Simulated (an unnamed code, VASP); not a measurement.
**AlNi: VASP beside the unnamed code**

```xyz
2
Lattice="1.9387 -1.9532 0.0000 1.9387 1.9532 0.0000 0.0000 0.0000 3.0994" Properties=species:S:1:pos:R:3 pbc="T T T"
Al    0.0000    0.0000    0.0000
Ni    1.9387    0.0000    1.5497
```

Alike in both runs: task relaxation of cell and atoms; functional PBE; k mesh 16 × 16 × 14; occupations gaussian, width 0.1 eV; no spin polarisation.

|  | VASP | unnamed code |
| --- | --- | --- |
| version | VASP 6.6.1 | unnamed code |
| potentials or method | VASP PAW PBE potentials, release 64 (Al, Ni) | scalar-relativistic, plane waves, PAW |
| plane-wave cutoff (eV) | 600 | 420 |
| valence electrons in the cell | 13 | 21 |

```tsv
	VASP	unnamed code	unnamed code less VASP
gap on the k mesh at the Fermi level, each at its own relaxed structure (eV)	none	none	-
relaxed volume (Å³/atom)	12.10	12.11	+0.005
relaxed length of the cell vector where the two differ most in proportion (Å)	2.898	2.901	+0.0036
```

A gap of «none» marks a metal or a gap that the smearing closes. VASP's potentials hold 13 valence electrons a cell and the unnamed code's 21, so a difference there can come from the potentials and not from the codes.

Cost of the runs:

- unnamed code: 103 s of wall time on 1 thread of an Intel Xeon at 2.7 GHz, started by `dft run input.yaml --threads 1 --pin off --max-ram 2560MiB --backend cpu --events-out ev --progress --plain --runs-dir out`.

Each run was timed once on a shared host, so it is rough. The unnamed code's time covers its whole relaxation, of 8 steps. The unnamed code was a development build.
